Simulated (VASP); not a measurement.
A run of VASP 6.6.1:

File INCAR:

```
SYSTEM = Sr
PREC = Accurate
ENCUT = 500
EDIFF = 1E-6
ISMEAR = -1
SIGMA = 0.05
LREAL = .FALSE.
LASPH = .TRUE.
NELM = 120
ALGO = Normal
ISIF = 2
LWAVE = .FALSE.
LCHARG = .TRUE.
LELF = .TRUE.
LVHAR = .TRUE.
NBANDS = 11
GGA_COMPAT = .FALSE.
```

File KPOINTS:

```
Automatic mesh
0
G
  13 13 13
  0 0 0
```

The input POSCAR:

```
Sr
1.0
    0.0000000000      2.1340242794      2.1340242794
    2.1340242794      0.0000000000      2.1340242794
    2.1340242794      2.1340242794      0.0000000000
Sr
1
Direct
    0.0000000000      0.0000000000      0.0000000000
```

Potentials or basis: VASP PAW LDA potentials, release 64 (Sr_sv).

Launch:

```console
$ cat potpaw_LDA.64/Sr_sv/POTCAR > POTCAR
$ mpirun -np 1 vasp_std > vasp.out
```

Hardware: 1 thread of Intel Xeon 8481C (shared host).

Q: Estimate the wall time of this run.

A: Run time: 12 s on 1 thread of Intel Xeon 8481C (shared host), peak memory 0.14 GiB. Counts: scf iterations 11, k points 84.
